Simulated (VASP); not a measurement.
A run of VASP 6.6.1 is set up as follows.

Contents of INCAR:

```
ALGO = Normal
EDIFF = 1E-7
EDIFFG = -0.01
ENCUT = 600
GGA = PE
GGA_COMPAT = F
IBRION = 2
ISIF = 3
ISMEAR = 0
IVDW = 12
LASPH = T
LCHARG = F
LREAL = F
LWAVE = F
NELM = 120
NELMIN = 4
NSW = 80
PREC = Accurate
SIGMA = 0.1
```

The input KPOINTS:

```
k-points
0
Gamma
  4 4 4
```

Contents of POSCAR:

```
CsRe3
1.0
    0.0000000000      4.3200000000      4.3200000000
    4.3200000000      0.0000000000      4.3200000000
    4.3200000000      4.3200000000      0.0000000000
Cs Re
1 3
Direct
    0.0000000000      0.0000000000      0.0000000000
    0.5000000000      0.5000000000      0.5000000000
    0.2500000000      0.2500000000      0.2500000000
    0.7500000000      0.7500000000      0.7500000000
```

Potentials or basis: VASP PAW PBE potentials, release 64 (Cs_sv, Re).

The run is started by

```console
$ cat potpaw_PBE.64/Cs_sv/POTCAR potpaw_PBE.64/Re/POTCAR > POTCAR
$ mpirun -np 1 vasp_std > vasp.out
```

Problem. Estimate the band gap on the k mesh.

Solution. Zero (bands 15 and 16 overlap by 1.03 eV).

Problem. Estimate the dispersion energy per atom.

Solution. -0.557 eV.

Problem. Predict the relaxed volume.

Solution. 17.53 Å³/atom.

Problem. Predict the space group after relaxing (to 0.1 Å).

Solution. Fm-3m (No. 225).

Final structure:
```
CELL_PARAMETERS angstrom
0.00000 3.27284 3.27284
3.27284 0.00000 3.27284
3.27284 3.27284 0.00000
ATOMIC_POSITIONS crystal
Cs 0.00000 0.00000 0.00000
Re 0.50000 0.50000 0.50000
Re 0.25000 0.25000 0.25000
Re 0.75000 0.75000 0.75000
```

Caveat: the volume moved by over 15 % at a fixed basis, so the end points are rough; spin-orbit coupling is left out, which moves the levels of the heavy elements.

Cost: the PBE+D3(BJ) cell relaxation behind this (4 atoms in its input) took 8.4 min on one MPI rank of Intel Xeon 8259CL. The host was shared with other jobs.
